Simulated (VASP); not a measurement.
Here is a VASP 6.6.1 calculation.

File POSCAR:

```
Ni
1.0
   -1.4310270181      1.4310270181      1.4310270181
    1.4310270181     -1.4310270181      1.4310270181
    1.4310270181      1.4310270181     -1.4310270181
Ni
1
Direct
    0.0000000000      0.0000000000      0.0000000000
```

INCAR.step1

```
PREC = Accurate
ENCUT = 520
ISMEAR = -1
SIGMA = 0.1
LREAL = F
LASPH = T
NELM = 100
NBANDS = 11
GGA = PE
ALGO = Normal
EDIFF = 1E-4
LWAVE = T
LCHARG = F
```

INCAR.step2

```
PREC = Accurate
ENCUT = 520
EDIFF = 1E-7
ISMEAR = -1
SIGMA = 0.1
LREAL = F
LASPH = T
NELM = 100
ALGO = Normal
ISIF = 2
LWAVE = F
LCHARG = F
METAGGA = R2SCAN
LMIXTAU = T
NBANDS = 11
ISTART = 1
```

The input KPOINTS:

```
Automatic mesh
0
Gamma
  18 18 18
```

Potentials or basis: VASP PAW PBE potentials, release 64 (Ni).

The run is started by

```bash
$ cat potpaw_PBE.64/Ni/POTCAR > POTCAR
$ cp INCAR.step1 INCAR
$ mpirun -np 1 vasp_std > vasp.out
$ cp INCAR.step2 INCAR
$ mpirun -np 1 vasp_std > vasp.out
```

(1) What does it give for the band gap on the k mesh?

(2) Estimate the pressure.

Answers

(1) zero (band 5 reaches 8.32 eV, above the bottom of band 6 at 7.31 eV).

(2) -18.8 GPa.

Caveat: the PAW data sets were made with another functional, which shifts forces and pressure a little; the run has no spin polarisation.

Timing: the r2SCAN single point behind this took 96 s (wall time) on one MPI rank of AMD EPYC 7R43 (Zen 3). The host was shared with other jobs, which can slow a run.
